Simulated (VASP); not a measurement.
Set up this calculation in VASP 6.6.1, as the native input.

- Task: single point
- Functional: r2SCAN
- Potentials or basis: VASP PAW PBE potentials, release 64 (Si, C)
- Cutoff: 520 eV
- k mesh: 8 × 8 × 3
- Occupations: gaussian, width 0.05 eV
- Spin: no spin polarisation
- Dipole correction: no
- Further INCAR settings: ALGO = Normal; EDIFF = 1e-06; NBANDS = 26

Crystal: SiC.

```
Si C
1.0
    -1.53878   -2.66524    0.00000
     1.53878   -2.66524    0.00000
     0.00000   -1.77665   10.07677
Si C
4 4
Direct
  0.13534 0.13534 0.59404
  0.63532 0.63532 0.09404
  0.88531 0.88531 0.34409
  0.71866 0.71866 0.84409
  0.19801 0.19801 0.40600
  0.36470 0.36470 0.90600
  0.94778 0.94778 0.15666
  0.78113 0.78113 0.65666
```

This cell differs from its parent crystal: the part above a cut slid along it.

One way to write it, as run:

POSCAR

```
SiC
1.0
   -1.5387796673     -2.6652445653      0.0000000000
    1.5387796672     -2.6652445654      0.0000000000
    0.0000000000     -1.7766520273     10.0767691650
Si C
4 4
Direct
    0.1353405948      0.1353405948      0.5940376193
    0.6353239282      0.6353239282      0.0940376193
   -0.1146862575     -0.1146862575      0.3440931819
   -0.2813362575     -0.2813362575      0.8440931819
    0.1980121987      0.1980121987      0.4060040042
    0.3646955321      0.3646955321      0.9060040042
    0.9477838240     -0.0522161760      0.1566641945
    0.7811338240     -0.2188661760      0.6566641945
```

INCAR.step1

```
SYSTEM = SiC
ALGO = Normal ; EDIFF = 1E-4
ENCUT = 520 ; GGA = PE
ISMEAR = 0 ; LASPH = .TRUE.
LCHARG = .FALSE. ; LREAL = .FALSE.
LWAVE = .TRUE. ; NBANDS = 26
NELM = 60 ; PREC = Accurate
SIGMA = 0.05
```

INCAR.step2

```
SYSTEM = SiC
ALGO = Normal ; EDIFF = 1E-6
ENCUT = 520 ; ISIF = 2
ISMEAR = 0 ; ISTART = 1
LASPH = .TRUE. ; LCHARG = .TRUE.
LELF = .TRUE. ; LMIXTAU = .TRUE.
LREAL = .FALSE. ; LVHAR = .TRUE.
LWAVE = .FALSE. ; METAGGA = R2SCAN
NBANDS = 26 ; NELM = 60
PREC = Accurate ; SIGMA = 0.05
```

KPOINTS

```
k-points
0
G
  8 8 3
  0 0 0
```

Potentials or basis: VASP PAW PBE potentials, release 64 (Si, C).

Launch:

```console
$ cat potpaw_PBE.64/Si/POTCAR potpaw_PBE.64/C/POTCAR > POTCAR
$ cp INCAR.step1 INCAR
$ mpirun -np 1 vasp_std > vasp.out
$ cp INCAR.step2 INCAR
$ mpirun -np 1 vasp_std > vasp.out
```

Results of the run:

* Pressure: -2.6 GPa
* Largest force: 0.402 eV/Å
* Band gap on the k mesh: 0.62 eV (least direct gap 1.59 eV)

Caveat: the cell differs from its parent crystal (the part above a cut slid along it); the stress differs along the axes, from -6 to 3 GPa; semilocal functionals underestimate gaps, and a narrow one can read as zero; the PAW data sets were made with another functional, which shifts forces and pressure a little.

It took 5.6 min on 1 thread of Intel(R) Xeon(R) Platinum 8259CL CPU @ 2.50GHz (Skylake/Cascade Lake), on a shared host, peak memory 0.26 GiB.
